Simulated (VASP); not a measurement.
Ta, 1 atom in the cell. The structure is cubic, space group Im-3m (No. 229). The conventional cell has a = 3.280 Å, b = 3.280 Å, c = 3.280 Å, α = 90.00°, β = 90.00°, γ = 90.00°. Ta (site symmetry m-3m) has 14 Ta at 2.84 to 3.28 Å within 3.7 Å. 

| Property | Result |
| --- | --- |
| Program | VASP 6.6.1 |
| Task | single point |
| Functional | LDA |
| Potentials or basis | VASP PAW LDA potentials, release 64 (Ta_pv) |
| Cutoff | 500 eV |
| k mesh | 8 × 8 × 8 |
| Occupations | gaussian, width 0.1 eV |
| Spin | no spin polarisation |
| Dipole correction | no |
| Further INCAR settings | ALGO = Normal; EDIFF = 1e-06; NBANDS = 12 |

Potentials or basis: VASP PAW LDA potentials, release 64 (Ta_pv).

The run is started by

```sh
$ cat potpaw_LDA.64/Ta_pv/POTCAR > POTCAR
$ mpirun -np 1 vasp_std > vasp.out
```

Hardware: 1 thread of Intel Xeon 8259CL (shared host).

Question: How long does it take, and how much memory?

Answer: It took 4.8 s on 1 thread of Intel Xeon 8259CL, with other jobs on the host, peak memory 0.13 GiB. Counts: scf iterations 10, k points 29.
